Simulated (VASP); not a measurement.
# Hf3As4 (P-43m) in VASP: notebook

The runs below take Hf3As4 through single point, with PBE.

Program: VASP 6.6.1. These are calculated values, not measurements. Logs are shortened: lines on timing, memory, paths and dates and some standing lists are left out, and cuts for length are marked.

### Step 1. The cell of the first run

Symmetry: P-43m, No. 215, cubic system. The conventional cell has a = 5.868 Å, b = 5.868 Å, c = 5.868 Å, α = 90.00°, β = 90.00°, γ = 90.00°. Within 3.4 Å of Hf (site symmetry -42m) lie 4 As at 2.60 Å. Within 3.4 Å of As (site symmetry 3m) lie 3 Hf at 2.60 Å.

### Step 2. Single point, PBE (atoms taken out)

Contents of INCAR:

```
PREC = Accurate ; ENCUT = 520
EDIFF = 1E-6 ; ISMEAR = 0
SIGMA = 0.1 ; LREAL = False
LASPH = True ; NELM = 60
ALGO = Normal ; ISIF = 2
LWAVE = False ; LCHARG = False
GGA = PE ; NBANDS = 34
```

Contents of KPOINTS:

```
regular mesh
0
Gamma
  4 4 4
```

Contents of POSCAR:

```
Hf3As4
1.0
    5.8680879123      0.0000000000      0.0000000000
    0.0000000000      5.8680879123      0.0000000000
    0.0000000000      0.0000000000      5.8680879123
Hf As
3 4
Direct
    0.0000000000      0.0000000000      0.5000000000
    0.0000000000      0.5000000000      0.0000000000
    0.5000000000      0.0000000000      0.0000000000
    0.2653884697      0.2653884697      0.2653884697
    0.2653884697      0.7346115303      0.7346115303
    0.7346115303      0.2653884697      0.7346115303
    0.7346115303      0.7346115303      0.2653884697
```

Potentials or basis: VASP PAW PBE potentials, release 64 (Hf_pv, As).

On the command line:

```
$ cat potpaw_PBE.64/Hf_pv/POTCAR potpaw_PBE.64/As/POTCAR > POTCAR
$ mpirun -np 1 vasp_std > vasp.out
```

OUTCAR:

```text
PREC = Accurate
   ENCUT = 520
   EDIFF = 1E-6
   ISMEAR = 0
   LREAL = False
   LASPH = True
   NELM = 60
   ISIF = 2
   GGA = PE

 ion  position               nearest neighbor table
   1  0.000  0.000  0.500-   4 2.60   5 2.60   6 2.60   7 2.60
   2  0.000  0.500  0.000-   4 2.60   5 2.60   6 2.60   7 2.60
   3  0.500  0.000  0.000-   4 2.60   5 2.60   6 2.60   7 2.60
   4  0.265  0.265  0.265-   1 2.60   2 2.60   3 2.60
   5  0.265  0.735  0.735-   1 2.60   2 2.60   3 2.60
   6  0.735  0.265  0.735-   1 2.60   2 2.60   3 2.60
   7  0.735  0.735  0.265-   1 2.60   2 2.60   3 2.60

  LATTYP: Found a simple cubic cell.
 ALAT       =     5.8680879123

  Lattice vectors:

 A1 = (   5.8680879123,   0.0000000000,   0.0000000000)
 A2 = (   0.0000000000,   5.8680879123,   0.0000000000)
 A3 = (   0.0000000000,   0.0000000000,   5.8680879123)

Analysis of symmetry for initial positions (statically):
=====================================================================
 Subroutine PRICEL returns:
 Original cell was already a primitive cell.

 Routine SETGRP: Setting up the symmetry group for a
 simple cubic supercell.

 Subroutine GETGRP returns: Found 24 space group operations
 (whereof 24 operations were pure point group operations)
 out of a pool of 48 trial point group operations.

The static configuration has the point symmetry T_d .

Analysis of symmetry for dynamics (positions and initial velocities):
=====================================================================
 Subroutine PRICEL returns:
 Original cell was already a primitive cell.

 Routine SETGRP: Setting up the symmetry group for a
 simple cubic supercell.

 Subroutine GETGRP returns: Found 24 space group operations
 (whereof 24 operations were pure point group operations)
 out of a pool of 48 trial point group operations.

The dynamic configuration has the point symmetry T_d .

 Subroutine INISYM returns: Found 24 space group operations
 (whereof 24 operations are pure point group operations),
 and found     1 'primitive' translations

----------------------------------------------------------------------------------------

                                     Primitive cell

  volume of cell :     202.0644

  direct lattice vectors                    reciprocal lattice vectors
     5.868087912  0.000000000  0.000000000     0.170413262  0.000000000  0.000000000
     0.000000000  5.868087912  0.000000000     0.000000000  0.170413262  0.000000000
     0.000000000  0.000000000  5.868087912     0.000000000  0.000000000  0.170413262

  length of vectors
     5.868087912  5.868087912  5.868087912     0.170413262  0.170413262  0.170413262

  position of ions in fractional coordinates (direct lattice)
     0.000000000  0.000000000  0.500000000
     0.000000000  0.500000000  0.000000000
     0.500000000  0.000000000  0.000000000
     0.265388470  0.265388470  0.265388470
     0.265388470  0.734611530  0.734611530
     0.734611530  0.265388470  0.734611530
     0.734611530  0.734611530  0.265388470

  ion indices of the primitive-cell ions
   primitive index   ion index
                 1           1
                 2           2
                 3           3
                 4           4
                 5           5
                 6           6
                 7           7

----------------------------------------------------------------------------------------

 KPOINTS: regular mesh

Automatic generation of k-mesh.
 Grid dimensions read from file:
 generate k-points for:    4    4    4

 Generating k-lattice:

  Cartesian coordinates                     Fractional coordinates (reciprocal lattice)
     0.042603315  0.000000000  0.000000000     0.250000000  0.000000000  0.000000000
     0.000000000  0.042603315  0.000000000     0.000000000  0.250000000  0.000000000
     0.000000000  0.000000000  0.042603315     0.000000000  0.000000000  0.250000000

  Length of vectors
     0.042603315  0.042603315  0.042603315

  Shift w.r.t. Gamma in fractional coordinates (k-lattice)
     0.000000000  0.000000000  0.000000000

 Subroutine IBZKPT returns following result:
 ===========================================

 Found     10 irreducible k-points:

 Following reciprocal coordinates:
            Coordinates               Weight
  0.000000  0.000000  0.000000      1.000000
  0.250000  0.000000  0.000000      6.000000
  0.500000  0.000000  0.000000      3.000000
  0.250000  0.250000  0.000000     12.000000
  0.500000  0.250000  0.000000     12.000000
  0.500000  0.500000  0.000000      3.000000
  0.250000  0.250000  0.250000      8.000000
  0.500000  0.250000  0.250000     12.000000
  0.500000  0.500000  0.250000      6.000000
  0.500000  0.500000  0.500000      1.000000
   k-points           NKPTS =     10   k-points in BZ     NKDIM =     10   number of bands    NBANDS=     34
   number of dos      NEDOS =    301   number of ions     NIONS =      7
   total plane-waves  NPLWV = 110592
   dimension x,y,z NGX =    48 NGY =   48 NGZ =   48
   dimension x,y,z NGXF=    96 NGYF=   96 NGZF=   96
   ions per type =               3   4
   NGX,Y,Z   is equivalent  to a cutoff of  13.60, 13.60, 13.60 a.u.
   NGXF,Y,Z  is equivalent  to a cutoff of  27.20, 27.20, 27.20 a.u.
 SYSTEM =  unknown system
   PREC   = accura    normal or accurate (medium, high low for compatibility)
   ISTART =      0    job   : 0-new  1-cont  2-samecut
   ICHARG =      2    charge: 1-file 2-atom 10-const
   ISPIN  =      1    spin polarized calculation?
   LNONCOLLINEAR =      F non collinear calculations
   LSORBIT =      F    spin-orbit coupling
   LASPH  =      T    aspherical Exc in radial PAW
   ENCUT  =  520.0 eV  38.22 Ry    6.18 a.u.  10.91 10.91 10.91*2*pi/ulx,y,z
   NELM   =     60;   NELMIN=  2; NELMDL= -5     # of ELM steps
   EDIFF  = 0.1E-05   stopping-criterion for ELM
   LREAL  =      F    real-space projection
   EDIFFG = 0.1E-04   stopping-criterion for IOM
   NSW    =      0    number of steps for IOM
   IBRION =     -1    ionic relax: 0-MD 1-quasi-New 2-CG
   NFREE  =      0    steps in history (QN), initial steepest desc. (CG)
   ISIF   =      2    stress and relaxation
   ISYM   =      2    0-nonsym 1-usesym 2-fastsym
   POTIM  = 0.5000    time-step for ionic-motion
   TEBEG  =    0.0;   TEEND  =   0.0 temperature during run
   PSTRESS=    0.0 pullay stress
   NELECT =      50.0000    total number of electrons
   NUPDOWN=      -1.0000    fix difference up-down
   EMIN   =  10.00;   EMAX   =-10.00  energy-range for DOS
   EFERMI =   0.00;   METHOD = LEGACY
   ISMEAR =     0;   SIGMA  =   0.10  broadening in eV -4-tet -1-fermi 0-gaus
   EFERMI_NEDOS =   21; number of points for ismear=-14 and -15
   IALGO  =     38    algorithm
   IMIX   =      4    mixing-type and parameters
     AMIX     =   0.40;   BMIX     =  1.00
     AMIX_MAG =   1.60;   BMIX_MAG =  1.00
  volume/ion in A,a.u.               =      28.87       194.80
  Fermi-wavevector in a.u.,A,eV,Ry     =   1.027783  1.942229 14.372358  1.056338
  Thomas-Fermi vector in A             =   2.161746
   LORBIT       =      0    0 simple, 1 ext, 2 COOP (PROOUT), +10 PAW based schemes
   GGA     = PE    functional components
   LHFCALC =     F    Hartree Fock is set to
   AEXX    =    0.0000 exact exchange contribution
   IVDW    =     0    specifies the selected vdW correction
   LEPSILON=     F    determine dielectric tensor
   LRPA    =     F    only Hartree local field effects (RPA)
 non-spin polarized calculation
 Gauss-broadening in eV      SIGMA  =   0.10
  energy-cutoff  :      520.00
  volume of cell :      202.06
 maximum number of plane-waves:      5520
 NGX is ok and might be reduce to    48

 number of electron      50.0000012 magnetization

 Free energy of the ion-electron system (eV)
  ---------------------------------------------------
  ext. energy  EPLUGINS =         0.00000000
  ---------------------------------------------------
  free energy    TOTEN  =       -50.52549752 eV

  energy without entropy =      -50.52549752  energy(sigma->0) =      -50.52549752

 E-fermi :   2.2169     XC(G=0):  -9.0568

 val. band max:        1.7223838324   @ k =   0.2500   0.2500   0.0000
 cond. band min:       2.7786135127   @ k =   0.2500   0.0000   0.0000
 fundamental gap:      1.0562296803
 Fermi energy:         2.2169465691

 k-point     1 :       0.0000    0.0000    0.0000
  band No.  band energies     occupation
      1     -28.8817      2.00000
      2     -28.8817      2.00000
      3     -28.8817      2.00000
      4     -28.8676      2.00000
      5     -28.8676      2.00000
      6     -28.8676      2.00000
[... 26 lines left out ...]
     33       4.7000      0.00000
     34       5.1121      0.00000

 k-point     2 :       0.2500    0.0000    0.0000
  band No.  band energies     occupation
      1     -28.8803      2.00000
      2     -28.8803      2.00000
      3     -28.8792      2.00000
      4     -28.8678      2.00000
      5     -28.8678      2.00000
      6     -28.8677      2.00000
[... 26 lines left out ...]
     33       4.8001      0.00000
     34       5.5712      0.00000

 k-point     3 :       0.5000    0.0000    0.0000
  band No.  band energies     occupation
      1     -28.8788      2.00000
      2     -28.8788      2.00000
      3     -28.8766      2.00000
      4     -28.8682      2.00000
      5     -28.8682      2.00000
      6     -28.8677      2.00000
[... 26 lines left out ...]
     33       5.3667      0.00000
     34       5.9613      0.00000
[... 186 lines left out ...]
 k-point     9 :       0.5000    0.5000    0.2500
  band No.  band energies     occupation
      1     -28.8896      2.00000
      2     -28.8847      2.00000
      3     -28.8847      2.00000
      4     -28.8595      2.00000
      5     -28.8595      2.00000
      6     -28.8549      2.00000
[... 26 lines left out ...]
     33       5.3125      0.00000
     34       5.3368      0.00000

 k-point    10 :       0.5000    0.5000    0.5000
  band No.  band energies     occupation
      1     -28.8893      2.00000
      2     -28.8893      2.00000
      3     -28.8893      2.00000
      4     -28.8548      2.00000
      5     -28.8548      2.00000
      6     -28.8548      2.00000
[... 26 lines left out ...]
     33       5.5422      0.00000
     34       5.5422      0.00000

------------------------ aborting loop because EDIFF is reached ----------------------------------------

  FORCE on cell =-STRESS in cart. coord.  units (eV):
  Direction    XX          YY          ZZ          XY          YZ          ZX
  --------------------------------------------------------------------------------------
  -------------------------------------------------------------------------------------
  Total       -0.1926146     -0.1926146     -0.1926146      0.0000000     -0.0000000      0.0000000
  in kB       -1.5272491     -1.5272491     -1.5272491      0.0000000     -0.0000000      0.0000000
  external PRESSURE =      -1.5272491 kB  Pullay stress =       0.0000000 kB

 VOLUME and BASIS-vectors are now :
 -----------------------------------------------------------------------------
  energy-cutoff  :      520.00
  volume of cell :      202.06
      direct lattice vectors                 reciprocal lattice vectors
     5.868087912  0.000000000  0.000000000     0.170413262  0.000000000  0.000000000
     0.000000000  5.868087912  0.000000000     0.000000000  0.170413262  0.000000000
     0.000000000  0.000000000  5.868087912     0.000000000  0.000000000  0.170413262

 POSITION                                       TOTAL-FORCE (eV/Angst)
 -----------------------------------------------------------------------------------
      0.00000      0.00000      2.93404        -0.000000      0.000000     -0.000000
      0.00000      2.93404      0.00000        -0.000000      0.000000     -0.000000
      2.93404      0.00000      0.00000        -0.000000      0.000000     -0.000000
      1.55732      1.55732      1.55732        -0.009679     -0.009679     -0.009679
      1.55732      4.31077      4.31077        -0.009679      0.009679      0.009679
      4.31077      1.55732      4.31077         0.009679     -0.009679      0.009679
      4.31077      4.31077      1.55732         0.009679      0.009679     -0.009679
 -----------------------------------------------------------------------------------
    total drift:                               -0.000000     -0.000000      0.000000

  FREE ENERGIE OF THE ION-ELECTRON SYSTEM (eV)
  ---------------------------------------------------
  free  energy   TOTEN  =       -50.5254975182 eV

  energy  without entropy=      -50.5254975182  energy(sigma->0) =      -50.52549752
```

Wall time 51 s (1 thread of AMD EPYC 9R45 (Zen 5), shared host); peak memory 0.3 GiB.

What came out:

```yaml
Free_energy: -50.5255 eV
Pressure: -0.2 GPa
Largest_force: 0.017 eV/Å
Band_gap_on_the_k_mesh: 1.06 eV (least direct gap 1.11 eV)
```

Forces in eV/Å, atoms in the order of the input:
```
Hf   0.000  0.000  0.000
Hf   0.000  0.000  0.000
Hf   0.000  0.000  0.000
As  -0.010 -0.010 -0.010
As  -0.010  0.010  0.010
As   0.010 -0.010  0.010
As   0.010  0.010 -0.010
```

Caveat: the cell differs from its parent crystal (atoms taken out); spin-orbit coupling is left out, which moves the levels of the heavy elements. A k mesh can miss the band edges.

### Step 3. Single point, PBE (atoms taken out)

Contents of INCAR:

```
PREC = Accurate
ENCUT = 520
EDIFF = 1E-6
ISMEAR = 0
SIGMA = 0.1
LREAL = False
LASPH = True
NELM = 100
ALGO = Normal
ISIF = 2
LWAVE = False
LCHARG = False
GGA = PE
NBANDS = 34
```

Contents of KPOINTS:

```
Automatic mesh
0
Gamma
  4 4 4
```

Contents of POSCAR:

```
Hf3As4
1.0
    6.1603273700      0.0000000000      0.0000000000
    0.0000000000      6.1603273700      0.0000000000
    0.0000000000      0.0000000000      6.1603273700
Hf As
3 4
Direct
    0.0000000000      0.0000000000      0.5000000000
    0.0000000000      0.5000000000      0.0000000000
    0.5000000000      0.0000000000      0.0000000000
    0.2500000000      0.2500000000      0.2500000000
    0.2500000000      0.7500000000      0.7500000000
    0.7500000000      0.2500000000      0.7500000000
    0.7500000000      0.7500000000      0.2500000000
```

Potentials or basis: VASP PAW PBE potentials, release 64 (Hf_pv, As).

On the command line:

```
$ cat potpaw_PBE.64/Hf_pv/POTCAR potpaw_PBE.64/As/POTCAR > POTCAR
$ mpirun -np 1 vasp_std > vasp.out
```

It took 58 s on 1 thread of AMD EPYC 9R45 (Zen 5), shared host; peak memory 0.31 GiB.

It converged, with:

- Free energy: -50.0785 eV
- Pressure: -5.1 GPa
- Band gap on the k mesh: 0.80 eV (least direct gap 0.94 eV)

Levels at points of the mesh, in eV from the valence-band top:
| k point | band 23 | band 24 | band 25 | band 26 | band 27 | band 28 |
| --- | --- | --- | --- | --- | --- | --- |
| (0.00, 0.00, 0.00) | 0.00 | 0.00 | 0.00 | 0.94 | 0.94 | 0.94 |
| (0.50, 0.00, 0.00) | -1.16 | -0.31 | -0.31 | 0.92 | 1.26 | 1.26 |
| (0.50, 0.50, 0.00) | -1.25 | -0.49 | -0.49 | 1.34 | 1.55 | 1.55 |
| (0.50, 0.50, 0.50) | -0.53 | -0.53 | -0.53 | 2.00 | 2.00 | 2.00 |

Caveat: the cell differs from its parent crystal (atoms taken out); the cell stands under tension; semilocal functionals underestimate gaps, and a narrow one can read as zero; spin-orbit coupling is left out, which moves the levels of the heavy elements.

### Step 4. Single point, PBE (atoms taken out)

Contents of INCAR:

```
SYSTEM = Hf3As4
ALGO = Normal
EDIFF = 1E-6
ENCUT = 520
GGA = PE
ISIF = 2
ISMEAR = 0
LASPH = .True.
LCHARG = .False.
LREAL = .False.
LWAVE = .False.
NBANDS = 34
NELM = 60
PREC = Accurate
SIGMA = 0.02
```

Contents of KPOINTS:

```
k-points
0
Gamma
  6 6 6
  0 0 0
```

Contents of POSCAR:

```
Hf3As4
1.0
    5.8680879123      0.0000000000      0.0000000000
    0.0000000000      5.8680879123      0.0000000000
    0.0000000000      0.0000000000      5.8680879123
Hf As
3 4
Direct
    0.0000000000      0.0000000000      0.5000000000
    0.0000000000      0.5000000000      0.0000000000
    0.5000000000      0.0000000000      0.0000000000
    0.2653884697      0.2653884697      0.2653884697
    0.2653884697      0.7346115303      0.7346115303
    0.7346115303      0.2653884697      0.7346115303
    0.7346115303      0.7346115303      0.2653884697
```

On the command line:

```
$ cat potpaw_PBE.64/Hf_pv/POTCAR potpaw_PBE.64/As/POTCAR > POTCAR
$ mpirun -np 1 vasp_std > vasp.out
```

It took 96 s on 1 thread of AMD EPYC 9R45 (Zen 5), shared host; peak memory 0.34 GiB.

It converged, with:

```
Free energy            : -50.5257 eV
Pressure               : -0.2 GPa
Largest force          : 0.015 eV/Å
Band gap on the k mesh : 1.06 eV
```

Forces on the atoms (eV/Å):
```
Hf   0.000  0.000  0.000
Hf   0.000  0.000  0.000
Hf   0.000  0.000  0.000
As  -0.009 -0.009 -0.009
As  -0.009  0.009  0.009
As   0.009 -0.009  0.009
As   0.009  0.009 -0.009
```

Levels at points of the mesh, in eV from the valence-band top:
```csv
k point,band 23,band 24,band 25,band 26,band 27,band 28
"(0.00, 0.00, 0.00)",-0.05,-0.05,-0.05,1.35,1.35,1.35
"(0.50, 0.00, 0.00)",-0.65,-0.16,-0.16,1.21,1.50,1.50
"(0.50, 0.50, 0.00)",-0.72,-0.18,-0.18,1.75,2.02,2.02
"(0.50, 0.50, 0.50)",-0.28,-0.28,-0.28,2.55,2.68,2.68
```

Caveat: the cell differs from its parent crystal (atoms taken out); spin-orbit coupling is left out, which moves the levels of the heavy elements.

### Step 5. Overview

```csv
cell,k mesh,smearing,gap on the mesh (eV),pressure (GPa),largest force (eV/Å)
"a = 5.868 Å, 7 atoms, atomic positions A",4 × 4 × 4,gaussian 0.1 eV,1.06,-0.2,0.02
"a = 6.160 Å, 7 atoms, atomic positions B",4 × 4 × 4,gaussian 0.1 eV,0.80,-5.1,-
"a = 5.868 Å, 7 atoms, atomic positions A",6 × 6 × 6,gaussian 0.02 eV,1.06,-0.2,0.01
```

Alike in all rows: task single point; level PBE; potentials or basis VASP PAW PBE potentials, release 64 (Hf_pv, As); no spin polarisation; cutoff (eV) 520.

Caveats: spin-orbit coupling is left out, which moves the levels of the heavy elements; the cell stands under tension (at least some runs); semilocal functionals underestimate gaps, and a narrow one can read as zero (at least some runs).

Absolute energies hang on the potentials; compare differences alone.
